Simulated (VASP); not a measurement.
Set up this calculation in VASP 6.6.1, as the native input.

| Quantity | Value |
| --- | --- |
| Task | single point |
| Functional | r2SCAN |
| Potentials or basis | VASP PAW PBE potentials, release 64 (Cd, O) |
| Cutoff | 660 eV |
| k mesh | 16 × 16 × 12 |
| Occupations | gaussian, width 0.1 eV |
| Spin | no spin polarisation |
| Dipole correction | no |
| Further INCAR settings | ALGO = Normal; EDIFF = 1e-06; NBANDS = 26 |

The system is CdO.

```xyz
4
Lattice="2.2589 2.2589 0.0000 -2.2589 2.2589 0.0000 0.0000 0.0000 4.5178" Properties=species:S:1:pos:R:3 pbc="T T T"
Cd    0.0000    0.0000    0.0000
Cd    0.0000    2.2589    2.2589
O     0.0000    2.2589    0.0000
O     0.0000    0.0000    2.2589
```

This cell differs from its parent crystal: equal strain along all axes, cell held: -4.0 %.

One way to write it, as run:

POSCAR

```
CdO
1.0
    2.2588984996      2.2588984996      0.0000000000
   -2.2588984996      2.2588984996      0.0000000000
    0.0000000000      0.0000000000      4.5177969991
Cd O
2 2
Direct
    0.0000000000      0.0000000000      0.0000000000
    0.5000000000      0.5000000000      0.5000000000
    0.5000000000      0.5000000000      0.0000000000
    0.0000000000      0.0000000000      0.5000000000
```

INCAR.step1

```
PREC     = Accurate       # precision mode
ENCUT    = 660            # plane-wave cutoff, eV
ISMEAR   = 0              # smearing method
SIGMA    = 0.1            # smearing width, eV
LREAL    = False          # projectors in reciprocal space
LASPH    = True           # aspherical terms in the spheres
NELM     = 120            # most SCF steps
NBANDS   = 26             # bands
GGA      = PE             # functional
ALGO     = Normal         # electronic algorithm
EDIFF    = 1E-5           # SCF threshold, eV
LWAVE    = True           # write WAVECAR
LCHARG   = False          # write CHGCAR
GGA_COMPAT= False
```

INCAR.step2

```
PREC     = Accurate       # precision mode
ENCUT    = 660            # plane-wave cutoff, eV
EDIFF    = 1E-6           # SCF threshold, eV
ISMEAR   = 0              # smearing method
SIGMA    = 0.1            # smearing width, eV
LREAL    = False          # projectors in reciprocal space
LASPH    = True           # aspherical terms in the spheres
NELM     = 120            # most SCF steps
ALGO     = Normal         # electronic algorithm
ISIF     = 2              # what is computed and relaxed
LWAVE    = False          # write WAVECAR
LCHARG   = False          # write CHGCAR
METAGGA  = R2SCAN         # meta-GGA
LMIXTAU  = True         
NBANDS   = 26             # bands
ISTART   = 1            
GGA_COMPAT= False
```

KPOINTS

```
Automatic mesh
0
Gamma
  16 16 12
```

Potentials or basis: VASP PAW PBE potentials, release 64 (Cd, O).

The run is started by

```bash
$ cat potpaw_PBE.64/Cd/POTCAR potpaw_PBE.64/O/POTCAR > POTCAR
$ cp INCAR.step1 INCAR
$ mpirun -np 1 vasp_std > vasp.out
$ cp INCAR.step2 INCAR
$ mpirun -np 1 vasp_std > vasp.out
```

Results of the run:

```yaml
Pressure: 27.2 GPa
Band_gap_on_the_k_mesh: 0.33 eV
```

Caveat: the cell differs from its parent crystal (equal strain along all axes, cell held: -4.0 %); the cell stands under pressure; semilocal functionals underestimate gaps, and a narrow one can read as zero; the PAW data sets were made with another functional, which shifts forces and pressure a little.

Run time: 44 min on 1 thread of Oxide Virtual Turin-like Processor, with other jobs on the host, peak memory 0.49 GiB.
